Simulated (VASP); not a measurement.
# In2SbAs (P3m1) in VASP: further runs

In2SbAs is run at these levels: PBE, r2SCAN, PBEsol; tasks: single point.

Program: VASP 6.6.1. These are calculated values, not measurements. Logs are shortened: lines on timing, memory, paths and dates and some standing lists are left out, and cuts for length are marked.

## 1. The cell of the first run

Symmetry: P3m1, No. 156, trigonal system. Conventional cell: a = 4.470 Å, b = 4.470 Å, c = 7.360 Å, α = 90.00°, β = 90.00°, γ = 120.00°. Within 3.5 Å of As (site symmetry 3m) lie 4 In at 2.65 to 2.71 Å. Within 3.7 Å of Sb (site symmetry 3m) lie 4 In at 2.79 to 2.84 Å. Within 3.5 Å of In (site symmetry 3m) lie 1 As at 2.65 Å and 3 Sb at 2.79 Å. Within 3.6 Å of In (site symmetry 3m) lie 3 As at 2.71 Å and 1 Sb at 2.84 Å.

## 2. Single point, PBE

The input, INCAR:

```
PREC = Accurate ; ENCUT = 500
EDIFF = 1E-6 ; ISMEAR = 0
SIGMA = 0.01 ; LREAL = F
LASPH = T ; NELM = 120
ALGO = Normal ; ISIF = 2
LWAVE = F ; LCHARG = F
GGA = PE ; NBANDS = 26
GGA_COMPAT = F
```

The input, KPOINTS:

```
regular mesh
0
Gamma
  6 6 2
```

The input, POSCAR:

```
In2SbAs
1.0
    4.4701911396      0.0000000000      0.0000000000
   -2.2350955698      3.8712990867      0.0000000000
    0.0000000000      0.0000000000      7.3600104585
As Sb In
1 1 2
Direct
    0.6666666667      0.3333333333      0.0008839945
    0.3333333333      0.6666666667      0.4975098338
    0.6666666667      0.3333333333      0.6403791116
    0.3333333333      0.6666666667      0.1112270602
```

Potentials or basis: VASP PAW PBE potentials, release 64 (As, Sb, In_d).

Launch:

```sh
$ cat potpaw_PBE.64/As/POTCAR potpaw_PBE.64/Sb/POTCAR potpaw_PBE.64/In_d/POTCAR > POTCAR
$ mpirun -np 1 vasp_std > vasp.out
```

OUTCAR:

```text
PREC = Accurate
   ENCUT = 500
   EDIFF = 1E-6
   ISMEAR = 0
   LREAL = F
   LASPH = T
   NELM = 120
   ISIF = 2
   GGA = PE

 ion  position               nearest neighbor table
   1  0.667  0.333  0.001-   3 2.65   4 2.71   4 2.71   4 2.71
   2  0.333  0.667  0.498-   3 2.79   3 2.79   3 2.79   4 2.84
   3  0.667  0.333  0.640-   1 2.65   2 2.79   2 2.79   2 2.79
   4  0.333  0.667  0.111-   1 2.71   1 2.71   1 2.71   2 2.84

  LATTYP: Found a hexagonal cell.
 ALAT       =     4.4701911396
 C/A-ratio  =     1.6464643745

  Lattice vectors:

 A1 = (   4.4701911396,   0.0000000000,   0.0000000000)
 A2 = (  -2.2350955698,   3.8712990867,   0.0000000000)
 A3 = (   0.0000000000,   0.0000000000,   7.3600104585)

Analysis of symmetry for initial positions (statically):
=====================================================================
 Subroutine PRICEL returns:
 Original cell was already a primitive cell.

 Routine SETGRP: Setting up the symmetry group for a
 hexagonal supercell.

 Subroutine GETGRP returns: Found  6 space group operations
 (whereof  6 operations were pure point group operations)
 out of a pool of 24 trial point group operations.

The static configuration has the point symmetry C_3v.

Analysis of symmetry for dynamics (positions and initial velocities):
=====================================================================
 Subroutine PRICEL returns:
 Original cell was already a primitive cell.

 Routine SETGRP: Setting up the symmetry group for a
 hexagonal supercell.

 Subroutine GETGRP returns: Found  6 space group operations
 (whereof  6 operations were pure point group operations)
 out of a pool of 24 trial point group operations.

The dynamic configuration has the point symmetry C_3v.

 Subroutine INISYM returns: Found  6 space group operations
 (whereof  6 operations are pure point group operations),
 and found     1 'primitive' translations

----------------------------------------------------------------------------------------

                                     Primitive cell

  volume of cell :     127.3683

  direct lattice vectors                    reciprocal lattice vectors
     4.470191140  0.000000000  0.000000000     0.223704081  0.129155611  0.000000000
    -2.235095570  3.871299087  0.000000000     0.000000000  0.258311223  0.000000000
     0.000000000  0.000000000  7.360010458     0.000000000  0.000000000  0.135869372

  length of vectors
     4.470191140  4.470191140  7.360010458     0.258311223  0.258311223  0.135869372

  position of ions in fractional coordinates (direct lattice)
     0.666666667  0.333333333  0.000883995
     0.333333333  0.666666667  0.497509834
     0.666666667  0.333333333  0.640379112
     0.333333333  0.666666667  0.111227060

  ion indices of the primitive-cell ions
   primitive index   ion index
                 1           1
                 2           2
                 3           3
                 4           4

----------------------------------------------------------------------------------------

 KPOINTS: regular mesh

Automatic generation of k-mesh.
 Grid dimensions read from file:
 generate k-points for:    6    6    2

 Generating k-lattice:

  Cartesian coordinates                     Fractional coordinates (reciprocal lattice)
     0.037284013  0.021525935  0.000000000     0.166666667  0.000000000  0.000000000
     0.000000000  0.043051870  0.000000000     0.000000000  0.166666667  0.000000000
     0.000000000  0.000000000  0.067934686     0.000000000  0.000000000  0.500000000

  Length of vectors
     0.043051870  0.043051870  0.067934686

  Shift w.r.t. Gamma in fractional coordinates (k-lattice)
     0.000000000  0.000000000  0.000000000

 Subroutine IBZKPT returns following result:
 ===========================================

 Found     14 irreducible k-points:

 Following reciprocal coordinates:
            Coordinates               Weight
  0.000000  0.000000  0.000000      1.000000
  0.166667  0.000000  0.000000      6.000000
  0.333333  0.000000  0.000000      6.000000
  0.500000  0.000000  0.000000      3.000000
  0.166667  0.166667  0.000000      6.000000
  0.333333  0.166667  0.000000     12.000000
  0.333333  0.333333  0.000000      2.000000
  0.000000  0.000000  0.500000      1.000000
  0.166667  0.000000  0.500000      6.000000
  0.333333  0.000000  0.500000      6.000000
  0.500000  0.000000  0.500000      3.000000
  0.166667  0.166667  0.500000      6.000000
  0.333333  0.166667  0.500000     12.000000
  0.333333  0.333333  0.500000      2.000000
   k-points           NKPTS =     14   k-points in BZ     NKDIM =     14   number of bands    NBANDS=     26
   number of dos      NEDOS =    301   number of ions     NIONS =      4
   total plane-waves  NPLWV =  69984
   dimension x,y,z NGX =    36 NGY =   36 NGZ =   54
   dimension x,y,z NGXF=    72 NGYF=   72 NGZF=  108
   ions per type =               1   1   2
   NGX,Y,Z   is equivalent  to a cutoff of  13.39, 13.39, 12.20 a.u.
   NGXF,Y,Z  is equivalent  to a cutoff of  26.78, 26.78, 24.39 a.u.
 SYSTEM =  unknown system
   PREC   = accura    normal or accurate (medium, high low for compatibility)
   ISTART =      0    job   : 0-new  1-cont  2-samecut
   ICHARG =      2    charge: 1-file 2-atom 10-const
   ISPIN  =      1    spin polarized calculation?
   LNONCOLLINEAR =      F non collinear calculations
   LSORBIT =      F    spin-orbit coupling
   LASPH  =      T    aspherical Exc in radial PAW
   ENCUT  =  500.0 eV  36.75 Ry    6.06 a.u.   8.15  8.15 13.42*2*pi/ulx,y,z
   NELM   =    120;   NELMIN=  2; NELMDL= -5     # of ELM steps
   EDIFF  = 0.1E-05   stopping-criterion for ELM
   LREAL  =      F    real-space projection
   EDIFFG = 0.1E-04   stopping-criterion for IOM
   NSW    =      0    number of steps for IOM
   IBRION =     -1    ionic relax: 0-MD 1-quasi-New 2-CG
   NFREE  =      0    steps in history (QN), initial steepest desc. (CG)
   ISIF   =      2    stress and relaxation
   ISYM   =      2    0-nonsym 1-usesym 2-fastsym
   POTIM  = 0.5000    time-step for ionic-motion
   TEBEG  =    0.0;   TEEND  =   0.0 temperature during run
   PSTRESS=    0.0 pullay stress
   NELECT =      36.0000    total number of electrons
   NUPDOWN=      -1.0000    fix difference up-down
   EMIN   =  10.00;   EMAX   =-10.00  energy-range for DOS
   EFERMI =   0.00;   METHOD = LEGACY
   ISMEAR =     0;   SIGMA  =   0.01  broadening in eV -4-tet -1-fermi 0-gaus
   EFERMI_NEDOS =   21; number of points for ismear=-14 and -15
   IALGO  =     38    algorithm
   IMIX   =      4    mixing-type and parameters
     AMIX     =   0.40;   BMIX     =  1.00
     AMIX_MAG =   1.60;   BMIX_MAG =  1.00
  volume/ion in A,a.u.               =      31.84       214.88
  Fermi-wavevector in a.u.,A,eV,Ry     =   1.074373  2.030271 15.704908  1.154278
  Thomas-Fermi vector in A             =   2.210200
   LORBIT       =      0    0 simple, 1 ext, 2 COOP (PROOUT), +10 PAW based schemes
   GGA     = PE    functional components
   LHFCALC =     F    Hartree Fock is set to
   AEXX    =    0.0000 exact exchange contribution
   IVDW    =     0    specifies the selected vdW correction
   LEPSILON=     F    determine dielectric tensor
   LRPA    =     F    only Hartree local field effects (RPA)
 non-spin polarized calculation
 Gauss-broadening in eV      SIGMA  =   0.01
  energy-cutoff  :      500.00
  volume of cell :      127.37
 maximum number of plane-waves:      3248
 NGX is ok and might be reduce to    36
   NGX = 17   NGY = 17   NGZ = 27

 number of electron      35.9999996 magnetization

 Free energy of the ion-electron system (eV)
  ---------------------------------------------------
  ext. energy  EPLUGINS =         0.00000000
  ---------------------------------------------------
  free energy    TOTEN  =       -14.51737686 eV

  energy without entropy =      -14.51722014  energy(sigma->0) =      -14.51729850

 E-fermi :   4.7217     XC(G=0):  -8.7293

 val. band max:        4.7217340044   @ k =   0.0000   0.0000   0.0000
 cond. band min:       4.7217341043   @ k =   0.0000   0.0000   0.0000
 fundamental gap:      0.0000001000
 Fermi energy:         4.7217340544

 k-point     1 :       0.0000    0.0000    0.0000
  band No.  band energies     occupation
      1     -10.0897      2.00000
      2     -10.0280      2.00000
      3     -10.0280      2.00000
      4      -9.9575      2.00000
      5      -9.9575      2.00000
      6      -9.8890      2.00000
[... 18 lines left out ...]
     25       9.3082      0.00000
     26      10.7287      0.00000

 k-point     2 :       0.1667    0.0000    0.0000
  band No.  band energies     occupation
      1     -10.0961      2.00000
      2     -10.0345      2.00000
      3     -10.0209      2.00000
      4      -9.9606      2.00000
      5      -9.9563      2.00000
      6      -9.8862      2.00000
[... 18 lines left out ...]
     25      10.0987      0.00000
     26      10.3689      0.00000

 k-point     3 :       0.3333    0.0000    0.0000
  band No.  band energies     occupation
      1     -10.1174      2.00000
      2     -10.0376      2.00000
      3     -10.0089      2.00000
      4      -9.9658      2.00000
      5      -9.9512      2.00000
      6      -9.8985      2.00000
[... 18 lines left out ...]
     25      10.7250      0.00000
     26      11.4626      0.00000

 k-point     4 :       0.5000    0.0000    0.0000
  band No.  band energies     occupation
      1     -10.1299      2.00000
      2     -10.0375      2.00000
      3     -10.0043      2.00000
      4      -9.9681      2.00000
      5      -9.9472      2.00000
      6      -9.9069      2.00000
[... 18 lines left out ...]
     25      11.3262      0.00000
     26      11.9552      0.00000
[... 206 lines left out ...]
      1     -10.1074      2.00000
      2     -10.0376      2.00000
      3     -10.0113      2.00000
      4      -9.9649      2.00000
      5      -9.9540      2.00000
      6      -9.8951      2.00000
[... 18 lines left out ...]
     25       9.9869      0.00000
     26      10.1642      0.00000

 k-point    13 :       0.3333    0.1667    0.5000
  band No.  band energies     occupation
      1     -10.1235      2.00000
      2     -10.0378      2.00000
      3     -10.0056      2.00000
      4      -9.9665      2.00000
      5      -9.9509      2.00000
      6      -9.9039      2.00000
[... 18 lines left out ...]
     25      10.4796      0.00000
     26      11.1681      0.00000

 k-point    14 :       0.3333    0.3333    0.5000
  band No.  band energies     occupation
      1     -10.1246      2.00000
      2     -10.0387      2.00000
      3     -10.0062      2.00000
      4      -9.9619      2.00000
      5      -9.9553      2.00000
      6      -9.9032      2.00000
[... 18 lines left out ...]
     25      10.6245      0.00000
     26      11.2382      0.00000

------------------------ aborting loop because EDIFF is reached ----------------------------------------

  FORCE on cell =-STRESS in cart. coord.  units (eV):
  Direction    XX          YY          ZZ          XY          YZ          ZX
  --------------------------------------------------------------------------------------
  -------------------------------------------------------------------------------------
  Total        1.3485895      1.3485895      1.2761156     -0.0000000      0.0000000      0.0000000
  in kB       16.9640329     16.9640329     16.0523768     -0.0000000      0.0000000      0.0000000
  external PRESSURE =      16.6601476 kB  Pullay stress =       0.0000000 kB

 VOLUME and BASIS-vectors are now :
 -----------------------------------------------------------------------------
  energy-cutoff  :      500.00
  volume of cell :      127.37
      direct lattice vectors                 reciprocal lattice vectors
     4.470191140  0.000000000  0.000000000     0.223704081  0.129155611  0.000000000
    -2.235095570  3.871299087  0.000000000     0.000000000  0.258311223  0.000000000
     0.000000000  0.000000000  7.360010458     0.000000000  0.000000000  0.135869372

 POSITION                                       TOTAL-FORCE (eV/Angst)
 -----------------------------------------------------------------------------------
      2.23510      1.29043      0.00651        -0.000000      0.000000      0.038163
     -0.00000      2.58087      3.66168        -0.000000     -0.000000     -0.069847
      2.23510      1.29043      4.71320         0.000000     -0.000000      0.027413
     -0.00000      2.58087      0.81863        -0.000000      0.000000      0.004271
 -----------------------------------------------------------------------------------
    total drift:                                0.000000      0.000000      0.000686

  FREE ENERGIE OF THE ION-ELECTRON SYSTEM (eV)
  ---------------------------------------------------
  free  energy   TOTEN  =       -14.5173768606 eV

  energy  without entropy=      -14.5172201413  energy(sigma->0) =      -14.51729850
```

Wall time 48 s (1 thread of Intel Xeon 8481C, shared host); peak memory 0.27 GiB.

What came out:

```yaml
Free_energy: -14.5174 eV
Pressure: 1.7 GPa
Largest_force: 0.070 eV/Å
Band_gap_on_the_k_mesh: zero (filled and empty bands touch)
```

Forces in eV/Å, atoms in the order of the input:
```
As   0.000  0.000  0.038
Sb   0.000  0.000 -0.070
In   0.000  0.000  0.027
In   0.000  0.000  0.004
```

Levels at points of the mesh, in eV from the Fermi level:
```
           k point  band 16  band 17  band 18  band 19  band 20  band 21
(0.00, 0.00, 0.00)    -0.91    -0.35     0.00     0.00     0.69     3.07
(0.50, 0.00, 0.00)    -2.45    -2.06    -1.08     1.06     1.70     3.21
(0.00, 0.00, 0.50)    -1.14    -0.31    -0.31     0.25     1.47     3.69
(0.50, 0.00, 0.50)    -2.11    -1.84    -1.55     0.82     1.11     2.50
```

Caveat: the k points lie up to 0.43 Å⁻¹ apart; semilocal functionals underestimate gaps, and a narrow one can read as zero; spin-orbit coupling is left out, which moves the levels of the heavy elements.

(Continued in part 2 of 3.)

The gap in the log of VASP goes by the Fermi energy; the results here count the filled bands.